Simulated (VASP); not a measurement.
Input of a VASP 6.6.1 run:

Contents of INCAR:

```
SYSTEM = TaSe2
ALGO = Normal
DIPOL = 0.5 0.5 0.428
EDIFF = 1E-6
ENCUT = 400
GGA = PS
GGA_COMPAT = .FALSE.
IDIPOL = 3
ISIF = 2
ISMEAR = 0
IVDW = 12
LASPH = .TRUE.
LCHARG = .FALSE.
LDIPOL = .TRUE.
LREAL = .FALSE.
LWAVE = .FALSE.
NBANDS = 18
NELM = 120
NELMDL = -8
PREC = Accurate
SIGMA = 0.04
```

The input KPOINTS:

```
k-points
0
G
  12 12 1
  0 0 0
```

File POSCAR:

```
TaSe2
1.0
    3.3738323494      0.0000000000      0.0000000000
   -1.6869161747      2.9218245227      0.0000000000
    0.0000000000      0.0000000000     21.5400000000
Se Ta
2 1
Direct
    0.6666666667      0.3333333333      0.3503828016
    0.6666666667      0.3333333333      0.5060849684
    0.3333333333      0.6666666667      0.4284649293
```

Potentials or basis: VASP PAW PBE potentials, release 64 (Se, Ta_pv).

Command:

```bash
$ cat potpaw_PBE.64/Se/POTCAR potpaw_PBE.64/Ta_pv/POTCAR > POTCAR
$ mpirun -np 1 vasp_std > vasp.out
```

Q: What does it give for the dispersion energy per atom?

A: -0.279 eV.

Q: Estimate the largest force.

A: 0.127 eV/Å.

Forces in eV/Å, atoms in the order of the input:
```
Se   0.000  0.000 -0.016
Se   0.000  0.000  0.127
Ta   0.000  0.000 -0.110
```

Caveat: the PAW data sets were made with another functional, which shifts forces and pressure a little; an odd number of electrons without spin polarisation forces a metal; a magnetic or distorted state may lie lower.

Timing: the PBEsol+D3(BJ) single point behind this (3 atoms in its input) needed 92 s (wall time) on one MPI rank of Intel Xeon 8481C. The host was shared with other jobs, which can slow a run.
